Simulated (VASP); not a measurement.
# WC in VASP: a series of runs, part 2 of 2

VASP 6.6.1. The steps go on from the part before.

## 4. Single point, PBE+D3(BJ)

This run uses another cell than the first one.

Contents of INCAR:

```
SYSTEM = WC
PREC     = Accurate       ! precision mode
ENCUT    = 520            ! plane-wave cutoff, eV
EDIFF    = 1E-6           ! SCF threshold, eV
ISMEAR   = 0              ! smearing method
SIGMA    = 0.1            ! smearing width, eV
LREAL    = Auto         
LASPH    = .True.         ! aspherical terms in the spheres
NELM     = 100            ! most SCF steps
ALGO     = Normal         ! electronic algorithm
ISIF     = 2              ! what is computed and relaxed
LWAVE    = .False.        ! write WAVECAR
LCHARG   = .False.        ! write CHGCAR
LDIPOL   = .True.       
IDIPOL   = 3            
DIPOL    = 0.5 0.5 0.500
GGA      = PE             ! functional
IVDW     = 12             ! dispersion correction
NBANDS   = 126            ! bands
KPAR     = 4
```

Contents of KPOINTS:

```
Automatic mesh
0
Gamma
  5 5 1
  0 0 0
```

Contents of POSCAR:

```
WC
1.0
    5.6653313018      0.0000000000      0.0000000000
    0.0000000000      5.8038113749      0.0000000000
    0.0000000000      0.0000000000     22.8639561044
C W
12 12
Direct
    0.2500000000      0.0000000000      0.3717641847
    0.2500000000      0.5000000000      0.3717641847
    0.7500000000      0.0000000000      0.3717641847
    0.7500000000      0.5000000000      0.3717641847
    0.2500000000      0.7500000000      0.4816805978
    0.2500000000      0.2500000000      0.4816805978
    0.7500000000      0.7500000000      0.4816805978
    0.7500000000      0.2500000000      0.4816805978
    0.2500000000      0.5000000000      0.5926159720
    0.2500000000      0.0000000000      0.5926159720
    0.7500000000      0.5000000000      0.5926159720
    0.7500000000      0.0000000000      0.5926159720
    0.0000000000      0.7500000000      0.4084029891
    0.0000000000      0.2500000000      0.4084029891
    0.5000000000      0.7500000000      0.4084029891
    0.5000000000      0.2500000000      0.4084029891
    0.0000000000      0.5000000000      0.5186836995
    0.0000000000      0.0000000000      0.5186836995
    0.5000000000      0.5000000000      0.5186836995
    0.5000000000      0.0000000000      0.5186836995
    0.0000000000      0.2500000000      0.6270413270
    0.0000000000      0.7500000000      0.6270413270
    0.5000000000      0.2500000000      0.6270413270
    0.5000000000      0.7500000000      0.6270413270
```

On the command line:

```bash
$ cat potpaw_PBE.64/C/POTCAR potpaw_PBE.64/W_sv/POTCAR > POTCAR
$ mpirun -np 4 vasp_std > vasp.out
```

It took 14 min on 4 MPI ranks of Intel Xeon Platinum 8559C (Emerald Rapids), shared host; peak memory 1 GiB.

It converged, with:

```yaml
Free_energy: -260.8586 eV
Largest_force: 2.554 eV/Å
Band_gap_on_the_k_mesh: zero (bands 108 and 109 overlap by 0.79 eV)
Dispersion_energy_per_atom: -0.320 eV
```

Forces on the atoms (eV/Å):
```
C    0.000  0.000  2.496
C    0.000  0.000  2.496
C    0.000  0.000  2.496
C    0.000  0.000  2.496
C    0.000  0.000 -0.010
C    0.000  0.000 -0.010
C    0.000  0.000 -0.010
C    0.000  0.000 -0.010
C    0.000  0.000  0.009
C    0.000  0.000  0.009
C    0.000  0.000  0.009
C    0.000  0.000  0.009
W    0.000  0.000 -2.554
W    0.000  0.000 -2.554
W    0.000  0.000 -2.554
W    0.000  0.000 -2.554
W    0.000  0.000  0.004
W    0.000  0.000  0.004
W    0.000  0.000  0.004
W    0.000  0.000  0.004
W    0.000  0.000  0.054
W    0.000  0.000  0.054
W    0.000  0.000  0.054
W    0.000  0.000  0.054
```

Levels at points of the mesh, in eV from the Fermi level:
```csv
k point,band 105,band 106,band 107,band 108,band 109,band 110
"(0.00, 0.00, 0.00)",-0.20,0.00,0.38,0.45,0.51,0.62
```

Caveat: spin-orbit coupling is left out, which moves the levels of the heavy elements.

## 5. Single point, PBE+D3(BJ)

This run uses another cell than the first one.

Contents of INCAR:

```
  PREC = Accurate
  ENCUT = 520
  EDIFF = 1E-6
  ISMEAR = 0
  SIGMA = 0.1
  LREAL = Auto
  LASPH = True
  NELM = 100
  ALGO = Normal
  ISIF = 2
  LWAVE = False
  LCHARG = True
  LDIPOL = True
  IDIPOL = 3
  DIPOL = 0.5 0.5 0.420
  GGA = PE
  IVDW = 12
  LELF = True
  LVHAR = True
  LVACPOTAV = True
  NBANDS = 126
```

Contents of KPOINTS:

```
Automatic mesh
0
Gamma
  4 3 1
```

Contents of POSCAR:

```
WC
1.0
    5.6653313018      0.0000000000      0.0000000000
    0.0000000000      5.8038113749      0.0000000000
    0.0000000000      0.0000000000     26.0117561044
C W
12 12
Direct
    0.2500000000      0.0000000000      0.3075532451
    0.2500000000      0.5000000000      0.3075532451
    0.7500000000      0.0000000000      0.3075532451
    0.7500000000      0.5000000000      0.3075532451
    0.2500000000      0.7500000000      0.4041681770
    0.2500000000      0.2500000000      0.4041681770
    0.7500000000      0.7500000000      0.4041681770
    0.7500000000      0.2500000000      0.4041681770
    0.2486008151      0.4998682536      0.5004999845
    0.2499249594     -0.0003755918      0.5035409351
    0.7516457539      0.4998838068      0.5003881660
    0.7496268948     -0.0002001127      0.5025300827
    0.0000000000      0.7500000000      0.3397582224
    0.0000000000      0.2500000000      0.3397582224
    0.5000000000      0.7500000000      0.3397582224
    0.5000000000      0.2500000000      0.3397582224
    0.0003580193      0.5000353695      0.4360765250
   -0.0002347743      0.0000064284      0.4373423001
    0.5000090222      0.4999598880      0.4360169074
    0.5001162151     -0.0000422672      0.4373112205
   -0.0004868985      0.2547613480      0.5324327435
   -0.0008219318      0.7452554128      0.5324322887
    0.5003237135      0.2563355088      0.5306406963
    0.5006857394      0.7433561700      0.5307027348
```

On the command line:

```bash
$ cat potpaw_PBE.64/C/POTCAR potpaw_PBE.64/W_sv/POTCAR > POTCAR
$ mpirun -np 1 vasp_std > vasp.out
```

Wall time 1.5 h (1 thread of Intel Xeon 8259CL, shared host); peak memory 1 GiB.

Results (log left out):

```yaml
Free_energy: -260.9540 eV
Largest_force: 2.577 eV/Å
Band_gap_on_the_k_mesh: zero (bands 108 and 109 overlap by 0.68 eV)
Dispersion_energy_per_atom: -0.320 eV
```

Forces on the atoms (eV/Å):
```
C    0.000 -0.001  2.514
C    0.001  0.000  2.487
C    0.000  0.000  2.522
C    0.001  0.000  2.485
C   -0.019  0.125 -0.028
C   -0.019 -0.128 -0.027
C    0.027  0.121 -0.055
C    0.028 -0.121 -0.055
C   -0.037  0.012  0.143
C   -0.094  0.023 -0.252
C    0.017 -0.002  0.072
C    0.126  0.012 -0.024
W   -0.001  0.026 -2.552
W   -0.001 -0.026 -2.550
W    0.004  0.023 -2.577
W    0.004 -0.024 -2.576
W   -0.052 -0.007  0.126
W    0.068 -0.005 -0.009
W    0.011  0.002 -0.035
W   -0.065 -0.004 -0.189
W   -0.014 -0.104 -0.198
W    0.017  0.082 -0.188
W    0.017 -0.188  0.488
W   -0.017  0.186  0.478
```

Levels at points of the mesh, in eV from the Fermi level:
| k point | band 103 | band 104 | band 105 | band 106 | band 107 | band 108 | band 109 | band 110 | band 111 | band 112 |
| --- | --- | --- | --- | --- | --- | --- | --- | --- | --- | --- |
| (0.00, 0.00, 0.00) | -0.29 | -0.26 | -0.21 | -0.03 | 0.38 | 0.43 | 0.51 | 0.61 | 0.75 | 1.56 |
| (0.50, 0.00, 0.00) | -0.35 | -0.30 | -0.28 | -0.10 | 0.28 | 0.30 | 0.43 | 0.46 | 0.51 | 0.58 |

Caveat: the k points lie up to 0.36 Å⁻¹ apart, too coarse for converged energies and pressures of a metal; spin-orbit coupling is left out, which moves the levels of the heavy elements.

## 6. Single point, PBE+D3(BJ)

This run uses another cell than the first one.

Contents of INCAR:

```
SYSTEM = WC
PREC     = Accurate       ! precision mode
ENCUT    = 520            ! plane-wave cutoff, eV
EDIFF    = 1E-6           ! SCF threshold, eV
ISMEAR   = 0              ! smearing method
SIGMA    = 0.1            ! smearing width, eV
LREAL    = Auto         
LASPH    = .TRUE.         ! aspherical terms in the spheres
NELM     = 80             ! most SCF steps
ALGO     = Normal         ! electronic algorithm
ISIF     = 2              ! what is computed and relaxed
LWAVE    = .FALSE.        ! write WAVECAR
LCHARG   = .FALSE.        ! write CHGCAR
LDIPOL   = .TRUE.       
IDIPOL   = 3            
DIPOL    = 0.5 0.5 0.500
GGA      = PE             ! functional
IVDW     = 12             ! dispersion correction
NBANDS   = 126            ! bands
```

Contents of KPOINTS:

```
regular mesh
0
G
  4 3 1
  0 0 0
```

Contents of POSCAR:

```
WC
1.0
    5.6653313024      0.0000000000      0.0000000000
    0.0000000000      5.8038113753      0.0000000000
    0.0000000000      0.0000000000     21.8639561048
C W
12 12
Direct
    0.2500000000      0.0000000000      0.3658990149
    0.2500000000      0.5000000000      0.3658990149
    0.7500000000      0.0000000000      0.3658990149
    0.7500000000      0.5000000000      0.3658990149
    0.2500000000      0.7500000000      0.4808427164
    0.2500000000      0.2500000000      0.4808427164
    0.7500000000      0.7500000000      0.4808427164
    0.7500000000      0.2500000000      0.4808427164
    0.2500000000      0.5000000000      0.5970748677
    0.2500000000      0.0000000000      0.5970748677
    0.7500000000      0.5000000000      0.5970748677
    0.7500000000      0.0000000000      0.5970748677
    0.0000000000      0.7500000000      0.4042135821
    0.0000000000      0.2500000000      0.4042135821
    0.5000000000      0.7500000000      0.4042135821
    0.5000000000      0.2500000000      0.4042135821
    0.0000000000      0.5000000000      0.5196322033
    0.0000000000      0.0000000000      0.5196322033
    0.5000000000      0.5000000000      0.5196322033
    0.5000000000      0.0000000000      0.5196322033
    0.0000000000      0.2500000000      0.6327956009
    0.0000000000      0.7500000000      0.6327956009
    0.5000000000      0.2500000000      0.6327956009
    0.5000000000      0.7500000000      0.6327956009
```

Potentials or basis: VASP PAW PBE potentials, release 64 (C, W_sv).

On the command line:

```bash
$ cat potpaw_PBE.64/C/POTCAR potpaw_PBE.64/W_sv/POTCAR > POTCAR
$ mpirun -np 1 vasp_std > vasp.out
```

It took 52 min on 1 thread of Intel Xeon 8259CL, shared host; peak memory 0.86 GiB.

It converged, with:

| Property | Result |
| --- | --- |
| Free energy | -261.0040 eV |
| Largest force | 2.542 eV/Å |
| Band gap on the k mesh | zero (bands 108 and 109 overlap by 0.68 eV) |
| Dispersion energy per atom | -0.320 eV |

Forces on the atoms (eV/Å):
```
C    0.000  0.000  2.499
C    0.000  0.000  2.499
C    0.000  0.000  2.499
C    0.000  0.000  2.499
C    0.000  0.000 -0.012
C    0.000  0.000 -0.012
C    0.000  0.000 -0.012
C    0.000  0.000 -0.012
C    0.000  0.000  0.000
C    0.000  0.000  0.000
C    0.000  0.000  0.000
C    0.000  0.000  0.000
W    0.000  0.000 -2.542
W    0.000  0.000 -2.542
W    0.000  0.000 -2.542
W    0.000  0.000 -2.542
W    0.000  0.000  0.001
W    0.000  0.000  0.001
W    0.000  0.000  0.001
W    0.000  0.000  0.001
W    0.000  0.000  0.054
W    0.000  0.000  0.054
W    0.000  0.000  0.054
W    0.000  0.000  0.054
```

Levels at points of the mesh, in eV from the Fermi level:
```
           k point  band 104  band 105  band 106  band 107  band 108  band 109
(0.00, 0.00, 0.00)     -0.27     -0.22     -0.02      0.38      0.43      0.51
(0.50, 0.00, 0.00)     -0.34     -0.19     -0.19      0.29      0.29      0.45
```

Caveat: the k points lie up to 0.36 Å⁻¹ apart, too coarse for converged energies and pressures of a metal; spin-orbit coupling is left out, which moves the levels of the heavy elements.

## 7. The runs side by side

```csv
cell,k mesh,gap on the mesh (eV),largest force (eV/Å)
"a = 5.665, b = 5.804, c = 23.864 Å, 24 atoms, atomic positions A",4 × 3 × 1,none,2.59
"a = 5.665, b = 5.804, c = 23.864 Å, 24 atoms, atomic positions B",4 × 3 × 1,none,2.57
"a = 5.665, b = 5.804, c = 22.864 Å, 24 atoms, atomic positions C",5 × 5 × 1,none,2.55
"a = 5.665, b = 5.804, c = 26.012 Å, 24 atoms, atomic positions D",4 × 3 × 1,none,2.58
"a = 5.665, b = 5.804, c = 21.864 Å, 24 atoms, atomic positions E",4 × 3 × 1,none,2.54
```

Alike in all rows: task single point; level PBE+D3(BJ); potentials or basis VASP PAW PBE potentials, release 64 (C, W_sv); no spin polarisation; cutoff (eV) 520; smearing gaussian 0.1 eV.

Caveats: some runs use coarse meshes; spin-orbit coupling is left out, which moves the levels of the heavy elements.

Total energies depend on the potentials used, so only differences within one code and one set of settings carry meaning.
